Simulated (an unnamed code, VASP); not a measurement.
## ZrPt3 in VASP and in the unnamed code

```
Zr Pt
1.0
     3.99000    0.00000    0.00000
     0.00000    3.99000    0.00000
     0.00000    0.00000    3.99000
Zr Pt
1 3
Direct
  0.00000 0.00000 0.00000
  0.00000 0.50000 0.50000
  0.50000 0.00000 0.50000
  0.50000 0.50000 0.00000
```

Alike in both runs: task relaxation of cell and atoms; functional r2SCAN; k mesh 8 × 8 × 8; occupations fermi-dirac, width 0.1 eV; no spin polarisation.

|  | VASP | unnamed code |
| --- | --- | --- |
| version | VASP 6.6.1 | unnamed code |
| potentials or method | VASP PAW PBE potentials, release 64 (Zr_sv, Pt) | PAW plane waves |
| plane-wave cutoff (eV) | 600 | 500 |
| valence electrons in the cell | 42 | 66 |

VASP gave:

- gap on the k mesh at the Fermi level, each at its own relaxed structure (eV): none
- relaxed volume (Å³/atom): 16.30
- relaxed length of the cell vector where the two differ most in proportion (Å): 4.024

Q: Estimate the unnamed code's values.

A: gap on the k mesh at the Fermi level, each at its own relaxed structure (eV): none; relaxed volume (Å³/atom): 16.27; relaxed length of the cell vector where the two differ most in proportion (Å): 4.022.

VASP's potentials were made for PBE, not for r2SCAN. A gap of «none» marks a metal or a gap that the smearing closes. VASP's potentials hold 42 valence electrons a cell and the unnamed code's 66, so a difference there can come from the potentials and not from the codes.

Spin-orbit coupling is off throughout.

How long it took:

- unnamed code: 9.1 s of wall time on 2 threads of an AMD EPYC 9R45 (Zen 5), started by `dft run input.yaml --threads 2 --pin off --max-ram 5632MiB --backend cpu --events-out ev --progress --plain --runs-dir out`.

Each run was timed once on a shared host, so it is rough. The unnamed code's time covers its whole relaxation, of 5 steps. The unnamed code was a development build.
